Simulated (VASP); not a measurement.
# AcSb in VASP: further runs

AcSb is run at these levels: PBEsol; tasks: single point, relaxation of shape and atoms at fixed volume.

Everything below comes from runs of VASP 6.6.1. Logs are shortened: lines on timing, memory, paths and dates and some standing lists are left out, and cuts for length are marked.

### Step 1. The cell of the first run

Symmetry: P6_3/mmc, No. 194, hexagonal system. The conventional cell has a = 5.676 Å, b = 5.676 Å, c = 6.655 Å, α = 90.00°, β = 90.00°, γ = 120.00°. Ac (site symmetry -6m2) has 5 Sb at 3.28 to 3.33 Å within 4.3 Å. Sb (site symmetry -6m2) has 5 Ac at 3.28 to 3.33 Å within 4.3 Å.

### Step 2. Single point, PBEsol

INCAR reads:

```
SYSTEM = AcSb
  PREC = Accurate
  ENCUT = 520
  EDIFF = 1E-6
  ISMEAR = 0
  SIGMA = 0.05
  LREAL = .FALSE.
  LASPH = .TRUE.
  NELM = 100
  ALGO = Normal
  ISIF = 2
  LWAVE = .FALSE.
  LCHARG = .FALSE.
  GGA = PS
  NBANDS = 24
```

KPOINTS reads:

```
Automatic mesh
0
G
  6 6 6
  0 0 0
```

POSCAR reads:

```
AcSb
1.0
    5.6761557739      0.0000000000      0.0000000000
   -2.8380778869      4.9156950960      0.0000000000
    0.0000000000      0.0000000000      6.6548490558
Ac Sb
2 2
Direct
    0.6666666667      0.3333333333      0.0626023532
    0.3333333333      0.6666666667      0.5626023532
    0.6666666667      0.3333333333      0.5625976468
    0.3333333333      0.6666666667      0.0625976468
```

Potentials or basis: VASP PAW PBE potentials, release 64 (Ac, Sb).

Run with:

```console
cat potpaw_PBE.64/Ac/POTCAR potpaw_PBE.64/Sb/POTCAR > POTCAR
mpirun -np 1 vasp_std > vasp.out
```

OUTCAR:

```text
SYSTEM = AcSb
   PREC = Accurate
   ENCUT = 520
   EDIFF = 1E-6
   ISMEAR = 0
   LREAL = .FALSE.
   LASPH = .TRUE.
   NELM = 100
   ISIF = 2
   GGA = PS

 ion  position               nearest neighbor table
   1  0.667  0.333  0.063-   4 3.28   4 3.28   4 3.28   3 3.33   3 3.33
   2  0.333  0.667  0.563-   3 3.28   3 3.28   3 3.28   4 3.33   4 3.33
   3  0.667  0.333  0.563-   2 3.28   2 3.28   2 3.28   1 3.33   1 3.33
   4  0.333  0.667  0.063-   1 3.28   1 3.28   1 3.28   2 3.33   2 3.33

  LATTYP: Found a hexagonal cell.
 ALAT       =     5.6761557739
 C/A-ratio  =     1.1724218504

  Lattice vectors:

 A1 = (   5.6761557739,   0.0000000000,   0.0000000000)
 A2 = (  -2.8380778869,   4.9156950960,   0.0000000000)
 A3 = (   0.0000000000,   0.0000000000,   6.6548490558)

Analysis of symmetry for initial positions (statically):
=====================================================================
 Subroutine PRICEL returns:
 Original cell was already a primitive cell.

 Routine SETGRP: Setting up the symmetry group for a
 hexagonal supercell.

 Subroutine GETGRP returns: Found 24 space group operations
 (whereof  6 operations were pure point group operations)
 out of a pool of 24 trial point group operations.

The static configuration has the point symmetry C_3v.
 The point group associated with its full space group is D_6h.

Analysis of symmetry for dynamics (positions and initial velocities):
=====================================================================
 Subroutine PRICEL returns:
 Original cell was already a primitive cell.

 Routine SETGRP: Setting up the symmetry group for a
 hexagonal supercell.

 Subroutine GETGRP returns: Found 24 space group operations
 (whereof  6 operations were pure point group operations)
 out of a pool of 24 trial point group operations.

The dynamic configuration has the point symmetry C_3v.
 The point group associated with its full space group is D_6h.

 Subroutine INISYM returns: Found 24 space group operations
 (whereof  6 operations are pure point group operations),
 and found     1 'primitive' translations

----------------------------------------------------------------------------------------

                                     Primitive cell

  volume of cell :     185.6853

  direct lattice vectors                    reciprocal lattice vectors
     5.676155774  0.000000000  0.000000000     0.176175574  0.101715015  0.000000000
    -2.838077887  4.915695096  0.000000000     0.000000000  0.203430030  0.000000000
     0.000000000  0.000000000  6.654849056     0.000000000  0.000000000  0.150266368

  length of vectors
     5.676155774  5.676155774  6.654849056     0.203430030  0.203430030  0.150266368

  position of ions in fractional coordinates (direct lattice)
     0.666666667  0.333333333  0.062602353
     0.333333333  0.666666667  0.562602353
     0.666666667  0.333333333  0.562597647
     0.333333333  0.666666667  0.062597647

  ion indices of the primitive-cell ions
   primitive index   ion index
                 1           1
                 2           2
                 3           3
                 4           4

----------------------------------------------------------------------------------------

 KPOINTS: Automatic mesh

Automatic generation of k-mesh.
 Grid dimensions read from file:
 generate k-points for:    6    6    6

 Generating k-lattice:

  Cartesian coordinates                     Fractional coordinates (reciprocal lattice)
     0.029362596  0.016952502  0.000000000     0.166666667 -0.000000000  0.000000000
     0.000000000  0.033905005  0.000000000     0.000000000  0.166666667  0.000000000
     0.000000000  0.000000000  0.025044395     0.000000000  0.000000000  0.166666667

  Length of vectors
     0.033905005  0.033905005  0.025044395

  Shift w.r.t. Gamma in fractional coordinates (k-lattice)
     0.000000000  0.000000000  0.000000000

 Subroutine IBZKPT returns following result:
 ===========================================

 Found     28 irreducible k-points:

 Following reciprocal coordinates:
            Coordinates               Weight
  0.000000  0.000000  0.000000      1.000000
  0.166667  0.000000  0.000000      6.000000
  0.333333  0.000000  0.000000      6.000000
  0.500000  0.000000  0.000000      3.000000
  0.166667  0.166667  0.000000      6.000000
  0.333333  0.166667  0.000000     12.000000
[... 16 lines left out ...]
  0.166667  0.000000  0.500000      6.000000
  0.333333  0.000000  0.500000      6.000000
 [... further k-points ...]
   k-points           NKPTS =     28   k-points in BZ     NKDIM =     28   number of bands    NBANDS=     24
   number of dos      NEDOS =    301   number of ions     NIONS =      4
   total plane-waves  NPLWV =  88200
   dimension x,y,z NGX =    42 NGY =   42 NGZ =   50
   dimension x,y,z NGXF=    84 NGYF=   84 NGZF=  100
   ions per type =               2   2
   NGX,Y,Z   is equivalent  to a cutoff of  12.30, 12.30, 12.49 a.u.
   NGXF,Y,Z  is equivalent  to a cutoff of  24.60, 24.60, 24.98 a.u.
 SYSTEM =  AcSb
   PREC   = accura    normal or accurate (medium, high low for compatibility)
   ISTART =      0    job   : 0-new  1-cont  2-samecut
   ICHARG =      2    charge: 1-file 2-atom 10-const
   ISPIN  =      1    spin polarized calculation?
   LNONCOLLINEAR =      F non collinear calculations
   LSORBIT =      F    spin-orbit coupling
   LASPH  =      T    aspherical Exc in radial PAW
   ENCUT  =  520.0 eV  38.22 Ry    6.18 a.u.  10.55 10.55 12.37*2*pi/ulx,y,z
   NELM   =    100;   NELMIN=  2; NELMDL= -5     # of ELM steps
   EDIFF  = 0.1E-05   stopping-criterion for ELM
   LREAL  =      F    real-space projection
   EDIFFG = 0.1E-04   stopping-criterion for IOM
   NSW    =      0    number of steps for IOM
   IBRION =     -1    ionic relax: 0-MD 1-quasi-New 2-CG
   NFREE  =      0    steps in history (QN), initial steepest desc. (CG)
   ISIF   =      2    stress and relaxation
   ISYM   =      2    0-nonsym 1-usesym 2-fastsym
   POTIM  = 0.5000    time-step for ionic-motion
   TEBEG  =    0.0;   TEEND  =   0.0 temperature during run
   PSTRESS=    0.0 pullay stress
   NELECT =      32.0000    total number of electrons
   NUPDOWN=      -1.0000    fix difference up-down
   EMIN   =  10.00;   EMAX   =-10.00  energy-range for DOS
[... 5 lines left out ...]
     AMIX     =   0.40;   BMIX     =  1.00
     AMIX_MAG =   1.60;   BMIX_MAG =  1.00
  volume/ion in A,a.u.               =      46.42       313.27
  Fermi-wavevector in a.u.,A,eV,Ry     =   0.911029  1.721596 11.292487  0.829974
  Thomas-Fermi vector in A             =   2.035261
   LORBIT       =      0    0 simple, 1 ext, 2 COOP (PROOUT), +10 PAW based schemes
   GGA     = PS    functional components
   LHFCALC =     F    Hartree Fock is set to
   AEXX    =    0.0000 exact exchange contribution
   IVDW    =     0    specifies the selected vdW correction
   LEPSILON=     F    determine dielectric tensor
   LRPA    =     F    only Hartree local field effects (RPA)
 non-spin polarized calculation
 Gauss-broadening in eV      SIGMA  =   0.05
  energy-cutoff  :      520.00
  volume of cell :      185.69
 maximum number of plane-waves:      5023
   NGX = 21   NGY = 21   NGZ = 25

 number of electron      31.9999997 magnetization

 Free energy of the ion-electron system (eV)
  ---------------------------------------------------
  ext. energy  EPLUGINS =         0.00000000
  ---------------------------------------------------
  free energy    TOTEN  =       -21.76820410 eV

  energy without entropy =      -21.76786320  energy(sigma->0) =      -21.76803365

 E-fermi :   4.1308     XC(G=0):  -8.3311

 val. band max:        3.8335503272   @ k =   0.3333   0.3333   0.0000
 cond. band min:       4.1389465380   @ k =   0.3333   0.3333   0.0000
 fundamental gap:      0.3053962108
 Fermi energy:         4.1308056101

 k-point     1 :       0.0000    0.0000    0.0000
  band No.  band energies     occupation
      1     -31.3031      2.00000
      2     -31.2901      2.00000
      3     -11.1863      2.00000
      4     -11.1098      2.00000
      5     -11.1098      2.00000
      6     -11.0045      2.00000
[... 16 lines left out ...]
     23       6.9824      0.00000
     24       8.5184      0.00000

 k-point     2 :       0.1667    0.0000    0.0000
  band No.  band energies     occupation
      1     -31.3021      2.00000
      2     -31.2907      2.00000
      3     -11.1697      2.00000
      4     -11.1300      2.00000
      5     -11.1187      2.00000
      6     -11.0342      2.00000
[... 16 lines left out ...]
     23       7.2669      0.00000
     24       7.5539      0.00000

 k-point     3 :       0.3333    0.0000    0.0000
  band No.  band energies     occupation
      1     -31.2998      2.00000
      2     -31.2924      2.00000
      3     -11.1692      2.00000
      4     -11.1354      2.00000
      5     -11.1272      2.00000
      6     -11.0922      2.00000
[... 16 lines left out ...]
     23       7.3727      0.00000
     24       7.4023      0.00000

 k-point     4 :       0.5000    0.0000    0.0000
  band No.  band energies     occupation
      1     -31.2981      2.00000
      2     -31.2938      2.00000
      3     -11.1881      2.00000
      4     -11.1433      2.00000
      5     -11.1207      2.00000
      6     -11.0935      2.00000
[... 16 lines left out ...]
     23       7.6235      0.00000
     24       7.7453      0.00000

 k-point     5 :       0.1667    0.1667    0.0000
  band No.  band energies     occupation
      1     -31.3005      2.00000
      2     -31.2919      2.00000
      3     -11.1528      2.00000
      4     -11.1396      2.00000
      5     -11.1386      2.00000
      6     -11.0755      2.00000
[... 451 lines left out ...]
 k-point    22 :       0.0000    0.0000    0.5000
  band No.  band energies     occupation
      1     -31.2967      2.00000
      2     -31.2967      2.00000
      3     -11.0848      2.00000
      4     -11.0848      2.00000
      5     -11.0566      2.00000
      6     -11.0566      2.00000
[... 16 lines left out ...]
     23       8.3491      0.00000
     24       8.3491      0.00000

 k-point    23 :       0.1667    0.0000    0.5000
  band No.  band energies     occupation
      1     -31.2965      2.00000
      2     -31.2965      2.00000
      3     -11.1643      2.00000
      4     -11.1643      2.00000
      5     -11.0610      2.00000
      6     -11.0610      2.00000
[... 16 lines left out ...]
     23       7.8231      0.00000
     24       7.8231      0.00000

 k-point    24 :       0.3333    0.0000    0.5000
  band No.  band energies     occupation
      1     -31.2962      2.00000
      2     -31.2962      2.00000
      3     -11.2452      2.00000
      4     -11.2452      2.00000
      5     -11.0696      2.00000
      6     -11.0696      2.00000
[... 16 lines left out ...]
     23       7.6344      0.00000
     24       7.6350      0.00000

 [... further k-points ...]

------------------------ aborting loop because EDIFF is reached ----------------------------------------

  FORCE on cell =-STRESS in cart. coord.  units (eV):
  Direction    XX          YY          ZZ          XY          YZ          ZX
  --------------------------------------------------------------------------------------
  -------------------------------------------------------------------------------------
  Total       -0.0789053     -0.0789053     -0.1073541     -0.0000000     -0.0000000     -0.0000000
  in kB       -0.6808314     -0.6808314     -0.9263003     -0.0000000     -0.0000000     -0.0000000
  external PRESSURE =      -0.7626544 kB  Pullay stress =       0.0000000 kB

 VOLUME and BASIS-vectors are now :
 -----------------------------------------------------------------------------
  energy-cutoff  :      520.00
  volume of cell :      185.69
      direct lattice vectors                 reciprocal lattice vectors
     5.676155774  0.000000000  0.000000000     0.176175574  0.101715015  0.000000000
    -2.838077887  4.915695096  0.000000000     0.000000000  0.203430030  0.000000000
     0.000000000  0.000000000  6.654849056     0.000000000  0.000000000  0.150266368

 POSITION                                       TOTAL-FORCE (eV/Angst)
 -----------------------------------------------------------------------------------
      2.83808      1.63857      0.41661        -0.000000      0.000000     -0.000000
     -0.00000      3.27713      3.74403         0.000000     -0.000000     -0.000000
      2.83808      1.63857      3.74400        -0.000000     -0.000000      0.000000
     -0.00000      3.27713      0.41658        -0.000000     -0.000000     -0.000000
 -----------------------------------------------------------------------------------
    total drift:                                0.000000     -0.000000      0.008261

  FREE ENERGIE OF THE ION-ELECTRON SYSTEM (eV)
  ---------------------------------------------------
  free  energy   TOTEN  =       -21.7682040965 eV

  energy  without entropy=      -21.7678632010  energy(sigma->0) =      -21.76803365
```

Run time: 82 s. Hardware: 1 thread of Intel Xeon 6975P-C (Granite Rapids), shared host; peak memory 0.37 GiB.

Results:

```yaml
Free_energy: -21.7682 eV
Pressure: -0.1 GPa
Band_gap_on_the_k_mesh: zero (bands 16 and 17 overlap by 0.02 eV)
```

Caveat: the PAW data sets were made with another functional, which shifts forces and pressure a little; spin-orbit coupling is left out, which moves the levels of the heavy elements.

(Continued in part 2 of 2.)

The gap in the log of VASP goes by the Fermi energy; the results here count the filled bands.